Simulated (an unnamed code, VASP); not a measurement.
## One calculation of MnO2, two programs

Contents of POSCAR:

```
MnO2
1.0
    4.5010545400      0.0000000000      0.0000000000
    0.0000000000      4.5010545400      0.0000000000
    0.0000000000      0.0000000000      2.9587757500
Mn O
2 4
Direct
    0.0000000000      0.0000000000      0.0000000000
    0.5000000000      0.5000000000      0.5000000000
    0.3040000000      0.3040000000      0.0000000000
    0.6960000000      0.6960000000      0.0000000000
    0.8040000000      0.1960000000      0.5000000000
    0.1960000000      0.8040000000      0.5000000000
```

INCAR.step1

```
SYSTEM = MnO2
PREC = Accurate ; ENCUT = 660
ISMEAR = -1 ; SIGMA = 0.0338
LREAL = .FALSE. ; LASPH = .TRUE.
NELM = 200 ; ISPIN = 2
MAGMOM = 3 3 0 0 0 0 ; LMAXMIX = 4
NBANDS = 38 ; GGA = PE
ALGO = Normal ; EDIFF = 1E-5
LWAVE = .TRUE. ; LCHARG = .FALSE.
GGA_COMPAT = .FALSE.
```

The input INCAR.step2:

```
SYSTEM = MnO2
PREC = Accurate ; ENCUT = 660
EDIFF = 1E-6 ; ISMEAR = -1
SIGMA = 0.0338 ; LREAL = .FALSE.
LASPH = .TRUE. ; NELM = 200
ALGO = Normal ; ISIF = 2
LWAVE = .FALSE. ; LCHARG = .FALSE.
ISPIN = 2 ; MAGMOM = 3 3 0 0 0 0
LORBIT = 11 ; LMAXMIX = 4
METAGGA = R2SCAN ; LMIXTAU = .TRUE.
NBANDS = 38 ; ISTART = 1
GGA_COMPAT = .FALSE.
```

The input KPOINTS:

```
regular mesh
0
G
  5 5 8
  0 0 0
```

Input for the unnamed code:

```yaml
crystal:
  lattice:
    - [4.50105454, 0.0, 0.0]
    - [0.0, 4.50105454, 0.0]
    - [0.0, 0.0, 2.95877575]
  atoms:
    - { symbol: Mn, position: [0.0, 0.0, 0.0], spin: 3.0 }
    - { symbol: Mn, position: [0.5, 0.5, 0.5], spin: 3.0 }
    - { symbol: O, position: [0.304, 0.304, 0.0] }
    - { symbol: O, position: [0.696, 0.696, 0.0] }
    - { symbol: O, position: [0.804, 0.196, 0.5] }
    - { symbol: O, position: [0.196, 0.804, 0.5] }
kpoints:
  mp_grid: { grid: [5, 5, 8], shift: [0, 0, 0] }
magnetization:
  spin_polarized: true
scf:
  occupations: { method: fermi_dirac, width: 0.0338 }
  lower_state_search: "off"
  max_iter: 200
hamiltonian:
  pseudopotentials: { kind: paw }
  xc: r2scan
basis:
  ecutwfc: 500
  fft_grid_basis: typed
output:
  forces: true
  stress: true
  eigenvalues: true
  bader: true
  populations: true
  elf: true
  write_potential: true
  volumetric_format: npy
  dos:
    e_range: [-12, 8]
    de: 0.05
    projected: { site_lists: { Mn: [Mn], O: [O] } }
checkpoint:
  read: saved_state
```

Alike in both runs: task single point; functional r2SCAN; k mesh 5 × 5 × 8; occupations fermi-dirac, width 0.0338 eV; collinear spin.

|  | VASP | unnamed code |
| --- | --- | --- |
| version | VASP 6.6.1 | unnamed code |
| potentials or method | VASP PAW PBE potentials, release 64 (Mn_pv, O), cutoff 660 eV | PAW plane waves |
| valence electrons in the cell | 50 | 54 |

```csv
,VASP,unnamed code,unnamed code less VASP
pressure (GPa),-17.5,-18.0,-0.43
"traceless stress, the component that is largest in VASP (GPa)",-3.82,-4.16,-0.346
rms of the force components (eV/Å),0.220,0.228,+0.0076
net moment per atom (μB),1.00,1.00,-0.001
size of the moment on the site where the two differ most (μB),2.90,2.59,-0.306
```

VASP's potentials were made for PBE, not for r2SCAN. Site moments also hang on the region over which each program counts them. Atom by atom the forces differ by 0.008 eV/Å (rms over components). With one functional, cell and mesh, what is left measures potentials, basis and numerics. VASP's potentials hold 50 valence electrons a cell and the unnamed code's 54, so a difference there can come from the potentials and not from the codes. The unnamed code's warnings: stability check not made.
